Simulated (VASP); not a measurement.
# Hf2Ir (Fm-3m) in VASP: single point with r2SCAN

Aim: the single point of Hf2Ir with r2SCAN.

All numbers are computed with VASP 6.6.1; they aren't measurements. Logs are shortened: lines on timing, memory, paths and dates and some standing lists are left out, and cuts for length are marked.

## Step 1: The cell of the first run

The structure is cubic, space group Fm-3m (No. 225). Conventional cell: a = 5.962 Å, b = 5.962 Å, c = 5.962 Å, α = 90.00°, β = 90.00°, γ = 90.00°. Ir (site symmetry m-3m) has 8 Hf at 2.58 Å within 3.4 Å. Within 3.4 Å of Hf (site symmetry -43m) lie 4 Ir at 2.58 Å and 6 Hf at 2.98 Å.

## Step 2: Single point, r2SCAN

POSCAR reads:

```
Hf2Ir
1.0
    0.0000000000      2.9807890000      2.9807890000
    2.9807890000      0.0000000000      2.9807890000
    2.9807890000      2.9807890000      0.0000000000
Ir Hf
1 2
Direct
    0.0000000000      0.0000000000      0.0000000000
    0.2500000000      0.2500000000      0.2500000000
    0.7500000000      0.7500000000      0.7500000000
```

INCAR.step1 reads:

```
SYSTEM = Hf2Ir
  ALGO = Normal
  EDIFF = 1E-5
  ENCUT = 550
  GGA = PE
  GGA_COMPAT = .False.
  ISMEAR = -1
  LASPH = .True.
  LCHARG = .False.
  LREAL = .False.
  LWAVE = .True.
  NBANDS = 22
  NELM = 120
  PREC = Accurate
  SIGMA = 0.0607
```

INCAR.step2 reads:

```
SYSTEM = Hf2Ir
  ALGO = Normal
  EDIFF = 1E-6
  ENCUT = 550
  GGA_COMPAT = .False.
  ISIF = 2
  ISMEAR = -1
  ISTART = 1
  LASPH = .True.
  LCHARG = .True.
  LELF = .True.
  LMIXTAU = .True.
  LREAL = .False.
  LVHAR = .True.
  LWAVE = .False.
  METAGGA = R2SCAN
  NBANDS = 22
  NELM = 120
  PREC = Accurate
  SIGMA = 0.0607
```

KPOINTS reads:

```
k-points
0
Gamma
  10 10 10
  0 0 0
```

Potentials or basis: VASP PAW PBE potentials, release 64 (Ir, Hf_pv).

On the command line:

```
$ cat potpaw_PBE.64/Ir/POTCAR potpaw_PBE.64/Hf_pv/POTCAR > POTCAR
$ cp INCAR.step1 INCAR
$ mpirun -np 1 vasp_std > vasp.out
$ cp INCAR.step2 INCAR
$ mpirun -np 1 vasp_std > vasp.out
```

OUTCAR:

```text
SYSTEM = Hf2Ir
   EDIFF = 1E-6
   ENCUT = 550
   ISIF = 2
   ISMEAR = -1
   ISTART = 1
   LASPH = .True.
   LREAL = .False.
   METAGGA = R2SCAN
   NELM = 120
   PREC = Accurate

 ion  position               nearest neighbor table
   1  0.000  0.000  0.000-   2 2.58   3 2.58   3 2.58   3 2.58   3 2.58   2 2.58   2 2.58   2 2.58

   2  0.250  0.250  0.250-   1 2.58   1 2.58   1 2.58   1 2.58   3 2.98   3 2.98   3 2.98   3 2.98
                             3 2.98   3 2.98
   3  0.750  0.750  0.750-   1 2.58   1 2.58   1 2.58   1 2.58   2 2.98   2 2.98   2 2.98   2 2.98
                             2 2.98   2 2.98

  LATTYP: Found a face centered cubic cell.
 ALAT       =     5.9615780000

  Lattice vectors:

 A1 = (   0.0000000000,   2.9807890000,   2.9807890000)
 A2 = (   2.9807890000,   0.0000000000,   2.9807890000)
 A3 = (   2.9807890000,   2.9807890000,   0.0000000000)

Analysis of symmetry for initial positions (statically):
=====================================================================
 Subroutine PRICEL returns:
 Original cell was already a primitive cell.

 Routine SETGRP: Setting up the symmetry group for a
 face centered cubic supercell.

 Subroutine GETGRP returns: Found 48 space group operations
 (whereof 48 operations were pure point group operations)
 out of a pool of 48 trial point group operations.

The static configuration has the point symmetry O_h .

Analysis of symmetry for dynamics (positions and initial velocities):
=====================================================================
 Subroutine PRICEL returns:
 Original cell was already a primitive cell.

 Routine SETGRP: Setting up the symmetry group for a
 face centered cubic supercell.

 Subroutine GETGRP returns: Found 48 space group operations
 (whereof 48 operations were pure point group operations)
 out of a pool of 48 trial point group operations.

The dynamic configuration has the point symmetry O_h .

 Subroutine INISYM returns: Found 48 space group operations
 (whereof 48 operations are pure point group operations),
 and found     1 'primitive' translations

----------------------------------------------------------------------------------------

                                     Primitive cell

  volume of cell :      52.9692

  direct lattice vectors                    reciprocal lattice vectors
     0.000000000  2.980789000  2.980789000    -0.167740823  0.167740823  0.167740823
[... 84 lines left out ...]
   LSORBIT =      F    spin-orbit coupling
   LASPH  =      T    aspherical Exc in radial PAW
   ENCUT  =  550.0 eV  40.42 Ry    6.36 a.u.   8.06  8.06  8.06*2*pi/ulx,y,z
   NELM   =    120;   NELMIN=  2; NELMDL=  0     # of ELM steps
   EDIFF  = 0.1E-05   stopping-criterion for ELM
   LREAL  =      F    real-space projection
   EDIFFG = 0.1E-04   stopping-criterion for IOM
   NSW    =      0    number of steps for IOM
   IBRION =     -1    ionic relax: 0-MD 1-quasi-New 2-CG
   NFREE  =      0    steps in history (QN), initial steepest desc. (CG)
   ISIF   =      2    stress and relaxation
   ISYM   =      2    0-nonsym 1-usesym 2-fastsym
   POTIM  = 0.5000    time-step for ionic-motion
   TEBEG  =    0.0;   TEEND  =   0.0 temperature during run
   PSTRESS=    0.0 pullay stress
   NELECT =      29.0000    total number of electrons
   NUPDOWN=      -1.0000    fix difference up-down
   EMIN   =  10.00;   EMAX   =-10.00  energy-range for DOS
   EFERMI =   0.00;   METHOD = LEGACY
   ISMEAR =    -1;   SIGMA  =   0.06  broadening in eV -4-tet -1-fermi 0-gaus
   EFERMI_NEDOS =   21; number of points for ismear=-14 and -15
   IALGO  =     38    algorithm
   IMIX   =      4    mixing-type and parameters
     AMIX     =   0.40;   BMIX     =  1.00
     AMIX_MAG =   1.60;   BMIX_MAG =  1.00
  volume/ion in A,a.u.               =      17.66       119.15
  Fermi-wavevector in a.u.,A,eV,Ry     =   1.339264  2.530842 24.403799  1.793629
  Thomas-Fermi vector in A             =   2.467670
   LORBIT       =      0    0 simple, 1 ext, 2 COOP (PROOUT), +10 PAW based schemes
   METAGGA = R2SCAN    functional components
   LHFCALC =     F    Hartree Fock is set to
   AEXX    =    0.0000 exact exchange contribution
   IVDW    =     0    specifies the selected vdW correction
   LEPSILON=     F    determine dielectric tensor
   LRPA    =     F    only Hartree local field effects (RPA)
 non-spin polarized calculation
  energy-cutoff  :      550.00
  volume of cell :       52.97
 maximum number of plane-waves:      1572
   NGX = 17   NGY = 17   NGZ = 17

 number of electron      28.9999996 magnetization

 Free energy of the ion-electron system (eV)
  ---------------------------------------------------
  ext. energy  EPLUGINS =         0.00000000
  ---------------------------------------------------
  free energy    TOTEN  =      -143.38058089 eV

  energy without entropy =     -143.35541095  energy(sigma->0) =     -143.36799592

 E-fermi :   7.1571     XC(G=0): -13.2228

 val. band max:        7.1235833749   @ k =   0.4000   0.3000   0.1000
 cond. band min:       7.1806132776   @ k =   0.4000   0.2000   0.0000
 fundamental gap:      0.0570299027
 Fermi energy:         7.1571099451

 k-point     1 :       0.0000    0.0000    0.0000
  band No.  band energies     occupation
      1     -24.8180      2.00000
      2     -24.8180      2.00000
      3     -24.8180      2.00000
      4     -24.1492      2.00000
      5     -24.1492      2.00000
      6     -24.1492      2.00000
[... 589 lines left out ...]
     21      12.9830      0.00000
     22      13.8579      0.00000

 [... further k-points ...]

------------------------ aborting loop because EDIFF is reached ----------------------------------------

  FORCE on cell =-STRESS in cart. coord.  units (eV):
  Direction    XX          YY          ZZ          XY          YZ          ZX
  --------------------------------------------------------------------------------------
  -------------------------------------------------------------------------------------
  Total       15.4393250     15.4393250     15.4393250     -0.0000000      0.0000000      0.0000000
  in kB      466.9981836    466.9981836    466.9981836     -0.0000000      0.0000000      0.0000000
  external PRESSURE =     466.9981836 kB  Pullay stress =       0.0000000 kB

 VOLUME and BASIS-vectors are now :
 -----------------------------------------------------------------------------
  energy-cutoff  :      550.00
  volume of cell :       52.97
      direct lattice vectors                 reciprocal lattice vectors
     0.000000000  2.980789000  2.980789000    -0.167740823  0.167740823  0.167740823
     2.980789000  0.000000000  2.980789000     0.167740823 -0.167740823  0.167740823
     2.980789000  2.980789000  0.000000000     0.167740823  0.167740823 -0.167740823

 POSITION                                       TOTAL-FORCE (eV/Angst)
 -----------------------------------------------------------------------------------
      0.00000      0.00000      0.00000        -0.000000     -0.000000      0.000000
      1.49039      1.49039      1.49039        -0.000000     -0.000000     -0.000000
      4.47118      4.47118      4.47118         0.000000      0.000000      0.000000
 -----------------------------------------------------------------------------------
    total drift:                               -0.000000     -0.000000      0.000000

  FREE ENERGIE OF THE ION-ELECTRON SYSTEM (eV)
  ---------------------------------------------------
  free  energy   TOTEN  =      -143.3805808891 eV

  energy  without entropy=     -143.3554109467  energy(sigma->0) =     -143.36799592
```

It took 4.1 min on 1 thread of Intel Xeon 8481C, shared host; peak memory 0.22 GiB.

Results:

```
Free energy            : -143.3806 eV
Pressure               : 46.7 GPa
Band gap on the k mesh : zero (an odd number of electrons rules out a gap without spin polarisation)
```

Caveat: the cell stands under pressure; the PAW data sets were made with another functional, which shifts forces and pressure a little; spin-orbit coupling is left out, which moves the levels of the heavy elements.

The gap in the log of VASP goes by the Fermi energy; the results here count the filled bands.